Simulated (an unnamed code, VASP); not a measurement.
ZnS3: VASP beside the unnamed code

```
Zn S
1.0
     4.52791    0.00000    0.00000
     0.00000    4.52791    0.00000
     0.00000    0.00000    3.13632
Zn S
1 3
Direct
  0.00000 0.00000 0.00000
  0.50000 0.50000 0.00000
  0.00000 0.50000 0.50000
  0.50000 0.00000 0.50000
```

Change from the starting cell: species swapped into the Zr3Ag type (P4/mmm, No. 123).

Alike in both runs: functional PBE; k mesh 10 × 10 × 16; occupations gaussian, width 0.1 eV; no spin polarisation.

The unnamed code relaxed the structure, and its values are those at the end. VASP's run is a single point on that final structure, the one shown.

```csv
,VASP,unnamed code
version,VASP 6.6.1,unnamed code
potentials or method,"VASP PAW PBE potentials, release 64 (Zn, S)","scalar-relativistic, plane waves, PAW"
plane-wave cutoff (eV),520,420
valence electrons in the cell,30,30
```

```tsv
	VASP	unnamed code	unnamed code less VASP
gap on the k mesh at the Fermi level (eV)	none	none	-
pressure (GPa)	0.0	0.0	+0.02
```

A gap of «none» marks a metal or a gap that the smearing closes.

Run times:

- unnamed code: 149 s of wall time on 1 thread of an Intel Xeon at 2.7 GHz, started by `dft run input.yaml --threads 1 --pin off --max-ram 2560MiB --backend cpu --events-out ev --progress --plain --runs-dir out`.

Each time is that of a single run on a host shared with other jobs, which can slow it. The unnamed code's time covers its whole relaxation, of 9 steps. The unnamed code was a development build.
